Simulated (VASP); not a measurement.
# Ga2O3 (C2/m) in VASP: G0W0 quasiparticle levels with PBE

Aim: the G0W0 quasiparticle levels of Ga2O3 with PBE.

Program: VASP 6.6.1. These are calculated values, not measurements. Logs are shortened: lines on timing, memory, paths and dates and some standing lists are left out, and cuts for length are marked.

## Step 1: The cell of the first run

The structure is monoclinic, space group C2/m (No. 12). The conventional cell has a = 12.214 Å, b = 3.037 Å, c = 5.798 Å, α = 90.00°, β = 103.83°, γ = 90.00°. Within 2.4 Å of Ga (site symmetry m) lie 4 O at 1.83 to 1.86 Å. Ga (site symmetry m) has 6 O at 1.94 to 2.07 Å within 2.6 Å. Within 2.4 Å of O (site symmetry m) lie 3 Ga at 1.83 to 1.94 Å. Within 2.5 Å of O (site symmetry m) lie 4 Ga at 1.86 to 2.07 Å. Within 2.4 Å of O (site symmetry m) lie 3 Ga at 1.83 to 1.94 Å.

## Step 2: G0W0 quasiparticle levels, PBE

POSCAR reads:

```
Ga2O3
1.0
    6.1070000000     -1.5185500000      0.0000000000
    6.1070000000      1.5185500000      0.0000000000
   -1.3859888959      0.0000000000      5.6300087380
Ga O
4 6
Direct
    0.0905000000      0.0905000000      0.7946000000
    0.9095000000      0.9095000000      0.2054000000
    0.6586600000      0.6586600000      0.3140200000
    0.3413400000      0.3413400000      0.6859800000
    0.1645000000      0.1645000000      0.1098000000
    0.8355000000      0.8355000000      0.8902000000
    0.1733000000      0.1733000000      0.5632000000
    0.8267000000      0.8267000000      0.4368000000
    0.4959000000      0.4959000000      0.2566000000
    0.5041000000      0.5041000000      0.7434000000
```

INCAR.step1 reads:

```
SYSTEM = Ga2O3
PREC = Accurate
ENCUT = 500
EDIFF = 1E-8
ISMEAR = 0
SIGMA = 0.01
LREAL = .False.
LASPH = .True.
NELM = 60
ALGO = Normal
LWAVE = .True.
LCHARG = .False.
GGA = PE
```

INCAR.step2 reads:

```
SYSTEM = Ga2O3
PREC = Accurate
ENCUT = 500
EDIFF = 1E-8
ISMEAR = 0
SIGMA = 0.01
LREAL = .False.
LASPH = .True.
NELM = 1
ALGO = Exact
LWAVE = .True.
LCHARG = .False.
GGA = PE
NBANDS = 104
LOPTICS = .True.
ISTART = 1
```

INCAR.step3 reads:

```
SYSTEM = Ga2O3
PREC = Accurate
ENCUT = 500
EDIFF = 1E-8
ISMEAR = 0
SIGMA = 0.01
LREAL = .False.
LASPH = .True.
ALGO = EVGW0
LWAVE = .False.
LCHARG = .False.
GGA = PE
NELMGW = 1
NBANDS = 104
ENCUTGW = 100.0
NOMEGA = 96
PRECFOCK = Fast
ISTART = 1
NBANDSGW = 52
OMEGAMAX = 20
```

KPOINTS reads:

```
Automatic mesh
0
Gamma
  4 4 4
  0 0 0
```

Potentials or basis: VASP PAW PBE potentials, release 64 (Ga_d_GW, O_GW).

Started as:

```bash
> cat potpaw_PBE.64/Ga_d_GW/POTCAR potpaw_PBE.64/O_GW/POTCAR > POTCAR
> cp INCAR.step1 INCAR
> mpirun -np 1 vasp_std > vasp.out
> cp INCAR.step2 INCAR
> mpirun -np 1 vasp_std > vasp.out
> cp INCAR.step3 INCAR
> mpirun -np 1 vasp_std > vasp.out
```

OUTCAR:

```text
SYSTEM = Ga2O3
   PREC = Accurate
   ENCUT = 500
   EDIFF = 1E-8
   ISMEAR = 0
   LREAL = .False.
   LASPH = .True.
   GGA = PE
   NELMGW = 1
   ENCUTGW = 100.0
   PRECFOCK = Fast
   ISTART = 1

 ion  position               nearest neighbor table
   1  0.090  0.090  0.795-  10 1.83  10 1.83   5 1.83   7 1.86
   2  0.910  0.910  0.205-   9 1.83   9 1.83   6 1.83   8 1.86
   3  0.659  0.659  0.314-   9 1.94   5 1.94   5 1.94   8 2.01   7 2.07   7 2.07
   4  0.341  0.341  0.686-  10 1.94   6 1.94   6 1.94   7 2.01   8 2.07   8 2.07
   5  0.164  0.164  0.110-   1 1.83   3 1.94   3 1.94
   6  0.836  0.836  0.890-   2 1.83   4 1.94   4 1.94
   7  0.173  0.173  0.563-   1 1.86   4 2.01   3 2.07   3 2.07
   8  0.827  0.827  0.437-   2 1.86   3 2.01   4 2.07   4 2.07
   9  0.496  0.496  0.257-   2 1.83   2 1.83   3 1.94
  10  0.504  0.504  0.743-   1 1.83   1 1.83   4 1.94

  LATTYP: Found a base centered monoclinic cell.
 ALAT       =    12.2140000000
 B/A-ratio  =     0.2486572785
 C/A-ratio  =     0.4747093499
 COS(beta)  =    -0.2390419096

  Lattice vectors:

 A1 = (   6.1070000000,  -1.5185500000,   0.0000000000)
 A2 = (   6.1070000000,   1.5185500000,   0.0000000000)
 A3 = (  -1.3859888959,   0.0000000000,   5.6300087380)

Analysis of symmetry for initial positions (statically):
=====================================================================
 Subroutine PRICEL returns:
 Original cell was already a primitive cell.

 Routine SETGRP: Setting up the symmetry group for a
 base centered monoclinic supercell.

 Subroutine GETGRP returns: Found  4 space group operations
 (whereof  4 operations were pure point group operations)
 out of a pool of  4 trial point group operations.

The static configuration has the point symmetry C_2h.

Analysis of symmetry for dynamics (positions and initial velocities):
=====================================================================
 Subroutine PRICEL returns:
 Original cell was already a primitive cell.

 Routine SETGRP: Setting up the symmetry group for a
 base centered monoclinic supercell.

 Subroutine GETGRP returns: Found  4 space group operations
 (whereof  4 operations were pure point group operations)
 out of a pool of  4 trial point group operations.

The dynamic configuration has the point symmetry C_2h.

 Subroutine INISYM returns: Found  4 space group operations
 (whereof  4 operations are pure point group operations),
 and found     1 'primitive' translations

----------------------------------------------------------------------------------------

                                     Primitive cell

  volume of cell :     104.4230

[... 64 lines left out ...]
  0.250000  0.250000  0.000000      2.000000
  0.500000  0.250000  0.000000      4.000000
 -0.250000  0.250000  0.000000      2.000000
[... 16 lines left out ...]
 -0.250000  0.250000  0.500000      2.000000
  0.500000  0.500000  0.500000      1.000000
   k-points           NKPTS =     24   k-points in BZ     NKDIM =     64   number of bands    NBANDS=    104
   number of dos      NEDOS =    301   number of ions     NIONS =     10
   total plane-waves  NPLWV =  96768
   dimension x,y,z NGX =    48 NGY =   48 NGZ =   42
   dimension x,y,z NGXF=    96 NGYF=   96 NGZF=   84
   ions per type =               4   6
   NGX,Y,Z   is equivalent  to a cutoff of  12.68, 12.68, 12.04 a.u.
   NGXF,Y,Z  is equivalent  to a cutoff of  25.36, 25.36, 24.08 a.u.
 SYSTEM =  Ga2O3
   PREC   = accura    normal or accurate (medium, high low for compatibility)
   ISTART =      1    job   : 0-new  1-cont  2-samecut
   ICHARG =      0    charge: 1-file 2-atom 10-const
   ISPIN  =      1    spin polarized calculation?
   LNONCOLLINEAR =      F non collinear calculations
   LSORBIT =      F    spin-orbit coupling
   LASPH  =      T    aspherical Exc in radial PAW
   ENCUT  =  500.0 eV  36.75 Ry    6.06 a.u.  11.47 11.47 10.57*2*pi/ulx,y,z
   NELM   =     60;   NELMIN=  2; NELMDL=  0     # of ELM steps
   EDIFF  = 0.1E-07   stopping-criterion for ELM
   LREAL  =      F    real-space projection
   EDIFFG = 0.1E-06   stopping-criterion for IOM
   NSW    =      0    number of steps for IOM
   IBRION =     -1    ionic relax: 0-MD 1-quasi-New 2-CG
   NFREE  =      0    steps in history (QN), initial steepest desc. (CG)
   ISIF   =      0    stress and relaxation
   ISYM   =      3    0-nonsym 1-usesym 2-fastsym
   POTIM  = 0.5000    time-step for ionic-motion
   TEBEG  =    0.0;   TEEND  =   0.0 temperature during run
   PSTRESS=    0.0 pullay stress
   NELECT =      88.0000    total number of electrons
   NUPDOWN=      -1.0000    fix difference up-down
   EMIN   =  10.00;   EMAX   =-10.00  energy-range for DOS
   EFERMI =   0.00;   METHOD = LEGACY
   ISMEAR =     0;   SIGMA  =   0.01  broadening in eV -4-tet -1-fermi 0-gaus
   EFERMI_NEDOS =   21; number of points for ismear=-14 and -15
   IALGO  =     38    algorithm
   IMIX   =      4    mixing-type and parameters
     AMIX     =   0.40;   BMIX     =  1.00
     AMIX_MAG =   1.60;   BMIX_MAG =  1.00
  volume/ion in A,a.u.               =      10.44        70.47
  Fermi-wavevector in a.u.,A,eV,Ry     =   1.546335  2.922150 32.533613  2.391153
  Thomas-Fermi vector in A             =   2.651586
   LORBIT       =      0    0 simple, 1 ext, 2 COOP (PROOUT), +10 PAW based schemes
   GGA     = PE    functional components
   LHFCALC =     T    Hartree Fock is set to
   PRECFOCK=fast      Normal, Fast or Accurate (Low or Medium for compatibility)
   ENCUT4O =  -1.0   cutoff for four orbital integrals eV
   NKREDX  =     1    reduce k-point grid by
   NKREDY  =     1    reduce k-point grid by
   NKREDZ  =     1    reduce k-point grid by
   AEXX    =    1.0000 exact exchange contribution
   HFSCREEN=    0.0000 screening length (either q_TF or 0.3 A-1)
   HFSCREENC=   0.0000 screening length for correlation (either q_TF or 0.3 A-1)
   ENCUTFOCK=  -1.0 apply spherical cutoff to Coloumb kernel
   IVDW    =     0    specifies the selected vdW correction
   LEPSILON=     F    determine dielectric tensor
   LRPA    =     F    only Hartree local field effects (RPA)
   LRPAFORCE           =     F    calculate RPA forces
   ENCUTGW             = 100.0    cutoff for response function in eV
   ENCUTGWSOFT         =  80.0    soft cutoff for Coulomb kernel in GW response function in eV
   ENCUTLF             =  -1.0    cutoff for local field effects
   NELMGW              =     1    number of iterations in solving QP/BSE equation
   NELMHF              =     1    number of iterations in the inner HF iteration
   NKREDLFX            =     1    NKREDLFY  =   1   NKREDLFZ  =   1
 non-spin polarized calculation
 Gauss-broadening in eV      SIGMA  =   0.01
  energy-cutoff  :      500.00
  volume of cell :      104.42
 maximum number of plane-waves:      2671
 NGX is ok and might be reduce to    48
  NGX = 28; NGY = 28; NGZ = 24
   NGX = 23   NGY = 23   NGZ = 21
 maximum number of plane-waves:       246
 NGX is ok and might be reduce to    24

 QP shifts <psi_nk| G(iteration)W_0 |psi_nk>: iteration 1
 for sc-GW calculations column KS-energies equals QP-energies in previous step
 and V_xc(KS)=  KS-energies - (<T + V_ion + V_H > + <T+V_H+V_ion>^1  + <V_x>^1)

 k-point   1 :       0.0000    0.0000    0.0000
  band No.  KS-energies  QP-energies   sigma(KS)   V_xc(KS)     V^pw_x(r,r')   Z            occupation Imag(sigma)

      1     -15.2066     -16.7241     -20.2473     -17.9793     -29.7601       0.6691       2.0000       1.2647
      2     -14.0523     -15.8514     -21.9223     -19.3457     -31.1262       0.6982       2.0000       1.0543
      3     -14.0204     -15.7830     -21.9310     -19.3919     -31.2258       0.6942       2.0000       1.0803
      4     -13.8979     -15.5841     -21.7269     -19.2538     -31.0783       0.6818       2.0000       1.0754
      5     -13.4226     -15.0830     -21.9417     -19.5426     -31.2377       0.6921       2.0000       1.0630
      6     -13.4116     -15.1380     -22.0909     -19.5915     -31.3717       0.6907       2.0000       1.0503
[... 1332 lines left out ...]
     51      13.5121      15.3555     -10.6686     -12.9568      -6.9564       0.8056       0.0000      -0.0651
     52      13.9883      15.8897     -10.3231     -12.6918      -6.4288       0.8027       0.0000      -0.0754
```

It took 2.6 h on 1 thread of Intel Xeon Platinum 8259CL at 2.50GHz (Skylake/Cascade Lake), shared host; peak memory 3.4 GiB.

Results:

```yaml
Quasiparticle_gap: 4.33 eV
Least_direct_quasiparticle_gap: 4.34 eV
Band_gap_of_the_starting_levels_on_the_mesh: 2.43 eV
Least_direct_gap_of_the_starting_levels_on_the_mesh: 2.44 eV
```

Caveat: the k points lie up to 0.53 Å⁻¹ apart; bands, screening cutoff and mesh are small and nothing is extrapolated, so the quasiparticle values aren't converged.
